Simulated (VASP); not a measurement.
A run of VASP 6.6.1 is set up as follows.

The input POSCAR:

```
ZrS
1.0
    0.0023080796      2.5902278765      2.5784757875
    2.5712696779      0.0047062676      2.5760775994
    2.6034255351      2.6199855458     -0.0274495897
Zr S
1 1
Direct
   -0.0346920541      0.0104428030     -0.0023085666
    0.5223744442      0.4693739948      0.4883330470
```

File INCAR.step1:

```
SYSTEM = ZrS
  PREC = Accurate
  ENCUT = 520
  ISMEAR = 0
  SIGMA = 0.1
  LREAL = .FALSE.
  LASPH = .TRUE.
  NELM = 60
  NBANDS = 16
  GGA = PE
  ALGO = Normal
  EDIFF = 1E-4
  LWAVE = .TRUE.
  LCHARG = .FALSE.
```

File INCAR.step2:

```
SYSTEM = ZrS
  PREC = Accurate
  ENCUT = 520
  EDIFF = 1E-6
  ISMEAR = 0
  SIGMA = 0.1
  LREAL = .FALSE.
  LASPH = .TRUE.
  NELM = 60
  ALGO = Normal
  ISIF = 2
  LWAVE = .FALSE.
  LCHARG = .FALSE.
  METAGGA = R2SCAN
  LMIXTAU = .TRUE.
  NBANDS = 16
  ISTART = 1
```

File KPOINTS:

```
Automatic mesh
0
G
  2 2 2
  0 0 0
```

Potentials or basis: VASP PAW PBE potentials, release 64 (Zr_sv, S).

Launch:

```console
$ cat potpaw_PBE.64/Zr_sv/POTCAR potpaw_PBE.64/S/POTCAR > POTCAR
$ cp INCAR.step1 INCAR
$ mpirun -np 1 vasp_std > vasp.out
$ cp INCAR.step2 INCAR
$ mpirun -np 1 vasp_std > vasp.out
```

Q: Estimate the pressure.

A: 5.3 GPa.

Q: Estimate the largest force.

A: 4.496 eV/Å.

Q: Estimate the band gap on the k mesh.

A: Zero (band 9 reaches 12.82 eV, above the bottom of band 10 at 10.13 eV).

Forces in eV/Å, atoms in the order of the input:
```
Zr  -3.229  2.965  0.996
S    3.229 -2.965 -0.996
```

Caveat: the k points lie up to 1.05 Å⁻¹ apart; the PAW data sets were made with another functional, which shifts forces and pressure a little.

The r2SCAN single point behind this (2 atoms in its input) took 22 s of wall time on one MPI rank of Intel Xeon Platinum 8375C (Ice Lake). The host was shared with other jobs, which can slow a run.
